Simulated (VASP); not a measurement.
Wanted: the native input for a VASP 6.6.1 run.

```yaml
Task: single point
Functional: LDA
Potentials_or_basis: VASP PAW LDA potentials, release 64 (Te)
Cutoff: 500 eV
k_mesh: 14 × 14 × 14
Occupations: fermi-dirac, width 0.02 eV
Spin: no spin polarisation
Dipole_correction: no
Further_INCAR_settings: ALGO = Normal; EDIFF = 1e-06; NBANDS = 9
```

The structure of Te lies in POSCAR:

```
Te
1.0
    2.3059043427      1.3313144930      1.6909537039
   -2.3059043427      1.3313144930      1.6909537039
    0.0000000000     -2.6626289860      1.6909537039
Te
1
Direct
    0.5000000000      0.5000000000      0.5000000000
```

These files were run (other wordings do the same):

INCAR

```
SYSTEM = Te
ALGO = Normal
EDIFF = 1E-6
ENCUT = 500
GGA_COMPAT = .FALSE.
ISIF = 2
ISMEAR = -1
LASPH = .TRUE.
LCHARG = .TRUE.
LELF = .TRUE.
LREAL = .FALSE.
LVHAR = .TRUE.
LWAVE = .FALSE.
NBANDS = 9
NELM = 120
PREC = Accurate
SIGMA = 0.02
```

KPOINTS

```
k-points
0
G
  14 14 14
  0 0 0
```

Potentials or basis: VASP PAW LDA potentials, release 64 (Te).

Launch:

```bash
$ cat potpaw_LDA.64/Te/POTCAR > POTCAR
$ mpirun -np 1 vasp_std > vasp.out
```

Results of the run:

```json
{"Pressure": "-1.4 GPa", "Band gap on the k mesh": "zero (bands 3 and 4 overlap by 4.92 eV)"}
```

Caveat: spin-orbit coupling is left out, which moves the levels of the heavy elements.

It took 52 s on 1 thread of Intel Xeon 8481C, with other jobs on the host, peak memory 0.18 GiB.
